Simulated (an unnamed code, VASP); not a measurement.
**B: VASP beside the unnamed code**

```xyz
4
Lattice="2.1006 0.0000 0.0000 -1.0503 1.8192 0.0000 0.0000 0.0000 6.8605" Properties=species:S:1:pos:R:3 pbc="T T T"
B     0.0000    0.0000    0.0000
B     0.0000    0.0000    3.4303
B     0.0000    1.2128    1.7151
B     1.0503    0.6064    5.1454
```

Alike in both runs: task relaxation of cell and atoms; functional PBEsol; k mesh 17 × 17 × 5; occupations fermi-dirac, width 0.1 eV; no spin polarisation.

```csv
,VASP,unnamed code
version,VASP 6.6.1,unnamed code
potentials or method,"VASP PAW PBE potentials, release 64 (B), cutoff 600 eV","plane waves (420 eV) with PAW, scalar-relativistic"
valence electrons in the cell,12,12
```

The unnamed code gave:

| Item | Value |
| --- | --- |
| relaxed volume (Å³/atom) | 9.07 |
| relaxed cell length with the largest relative difference (Å) | 14.337 |

Estimate VASP's values.

relaxed volume (Å³/atom): 7.68; relaxed cell length with the largest relative difference (Å): 12.106.

VASP's potentials were made for PBE, not for PBEsol, and the unnamed code warns of the same on its side. One of these differences is far larger than is usual between the two programs; its cause wasn't traced.

Noted on VASP's run: the volume moved by over 15 %.
